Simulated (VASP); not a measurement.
## Pb2SeS (an interface model): single point with PBE

The system is Pb2SeS (an interface model).

```
Pb S Se
1.0
     4.24892    0.00000    0.00000
     0.00000    4.24892    0.00000
     0.00000    0.00000   24.42989
Pb S Se
8 4 4
Direct
  0.00000 0.00000 0.00153
  0.50000 0.50000 0.12306
  0.00000 0.00000 0.24589
  0.50000 0.50000 0.36741
  0.00000 0.00000 0.49170
  0.50000 0.50000 0.62152
  0.00000 0.00000 0.74743
  0.50000 0.50000 0.87725
  0.50000 0.50000 0.00040
  0.00000 0.00000 0.12368
  0.50000 0.50000 0.24526
  0.00000 0.00000 0.36854
  0.50000 0.50000 0.49365
  0.00000 0.00000 0.62028
  0.50000 0.50000 0.74867
  0.00000 0.00000 0.87530
```

- Program: VASP 6.6.1
- Task: single point
- Functional: PBE
- Potentials or basis: VASP PAW PBE potentials, release 64 (Pb_d, S, Se)
- Cutoff: 400 eV
- k mesh: 6 × 6 × 1
- Occupations: gaussian, width 0.03 eV
- Spin: no spin polarisation
- Dipole correction: no
- Further INCAR settings: ALGO = Normal; EDIFF = 1e-06; NBANDS = 94

```
Pressure               : 2.0 GPa
Largest force          : 0.010 eV/Å
Band gap on the k mesh : 0.28 eV
```

Forces on the atoms (eV/Å):
```
Pb   0.000  0.000  0.009
Pb   0.000  0.000 -0.009
Pb   0.000  0.000  0.009
Pb   0.000  0.000 -0.009
Pb   0.000  0.000  0.003
Pb   0.000  0.000 -0.003
Pb   0.000  0.000  0.003
Pb   0.000  0.000 -0.003
S    0.000  0.000  0.009
S    0.000  0.000 -0.010
S    0.000  0.000  0.010
S    0.000  0.000 -0.009
Se   0.000  0.000  0.007
Se   0.000  0.000 -0.005
Se   0.000  0.000  0.005
Se   0.000  0.000 -0.007
```

Stress tensor (GPa, compression positive):
```
2.63 0.00 0.00
0.00 2.63 0.00
0.00 0.00 0.79
```

Levels at points of the mesh, in eV from the valence-band top:
```tsv
k point	band 76	band 77	band 78	band 79	band 80	band 81	band 82	band 83	band 84	band 85
(0.00, 0.00, 0.00)	-2.03	-1.85	-1.83	-1.28	-1.21	2.31	2.34	2.63	2.67	3.79
(0.50, 0.00, 0.00)	-0.60	-0.41	-0.41	0.00	0.00	0.28	0.28	0.91	0.91	0.93
(0.50, 0.50, 0.00)	-2.35	-2.32	-2.32	-1.03	-1.03	1.92	1.92	3.68	3.68	3.69
```

Run time: 7 min on 1 thread of Oxide Virtual Turin-like Processor, with other jobs on the host, peak memory 0.44 GiB.

Caveat: spin-orbit coupling is left out, which moves the levels of the heavy elements.
